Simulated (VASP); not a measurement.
Runs of VASP 6.6.1 on EuTaNO2. The structure is that of space group P4/mmm (No. 123), or close to it. The cells are those of the table. 

```tsv
spin	cell	gap on the mesh (eV)	pressure (GPa)	moment (μB)
collinear, ferromagnetic start	a = 3.873, b = 3.873, c = 3.945 Å, 5 atoms	none	25.0	6.98
collinear, ferromagnetic start	a = 3.954, b = 3.954, c = 4.027 Å, 5 atoms	none	(b)	6.99
collinear, ferromagnetic start	a = 4.035, b = 4.035, c = 4.109 Å, 5 atoms	none	(a)	6.99
collinear	a = 4.035, b = 4.035, c = 4.233 Å, 5 atoms	none	-10.4	6.99
```

Alike in all rows: task single point; level PBEsol+U; potentials or basis VASP PAW PBE potentials, release 64 (Eu, Ta_pv, N, O); Eu f U = 6.0 eV; k mesh 8 × 8 × 8; cutoff (eV) 520; smearing fermi-dirac 0.05 eV.

Task: Fill in the values left out.

Result: (a) -5.3; (b) 7.8.

Caveats: the PAW data sets were made with another functional, which shifts forces and pressure a little; spin-orbit coupling is left out, which moves the levels of the heavy elements; a cell with one magnetic atom can't hold antiferromagnetic order, which such compounds often take; the cell stands under pressure (at least some runs); the cell stands under tension (at least some runs); the stress differs along the axes, from -16 to -8 GPa (at least some runs).

A k mesh can miss the band edges, and the runs leave out spin-orbit coupling on Eu, Ta.

A gap of «none» marks levels without a gap at the run's occupations.

Run times: 4 timed runs behind this (PBEsol+U single point; inputs of 5 atoms) needed 3 to 9 min of wall time each, on one MPI rank of various AMD EPYC and Intel Xeon processors. Launch command: `mpirun -np 1 vasp_std > vasp.out`. The hosts were shared, so the times are rough.
